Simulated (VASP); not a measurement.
Write the native input for VASP 6.6.1 that does the following.

```
Task                   : single point
Functional             : LDA
Potentials or basis    : VASP PAW LDA potentials, release 64 (Ga_d, P)
Cutoff                 : 500 eV
k mesh                 : 9 × 9 × 9
Occupations            : gaussian, width 0.01 eV
Spin                   : no spin polarisation
Dipole correction      : no
Further INCAR settings : ALGO = Normal; EDIFF = 1e-06; NBANDS = 16
```

The structure of GaP (lda) lies in POSCAR:

```
GaP
1.0
    0.0423602005      2.7283841611      2.7283841611
    2.7283841611      0.0423602005      2.7283841611
    2.7283841611      2.7283841611      0.0423602005
Ga P
1 1
Direct
    0.0010092067      0.0010092067      0.0010092067
    0.2489907933      0.2489907933      0.2489907933
```

These files were run (other wordings do the same):

INCAR

```
  ALGO = Normal
  EDIFF = 1E-6
  ENCUT = 500
  GGA_COMPAT = False
  ISIF = 2
  ISMEAR = 0
  LASPH = True
  LCHARG = False
  LREAL = False
  LWAVE = False
  NBANDS = 16
  NELM = 120
  PREC = Accurate
  SIGMA = 0.01
```

KPOINTS

```
k-points
0
Gamma
  9 9 9
```

Potentials or basis: VASP PAW LDA potentials, release 64 (Ga_d, P).

The run is started by

```console
$ cat potpaw_LDA.64/Ga_d/POTCAR potpaw_LDA.64/P/POTCAR > POTCAR
$ mpirun -np 1 vasp_std > vasp.out
```

Results of the run:

```json
{
 "Pressure": "-1.0 GPa",
 "Largest force": "0.003 eV/Å",
 "Band gap on the k mesh": "1.31 eV, indirect (least direct gap 1.71 eV)"
}
```

Run time: 70 s on 1 thread of Intel Xeon 8259CL (shared host), peak memory 0.17 GiB.
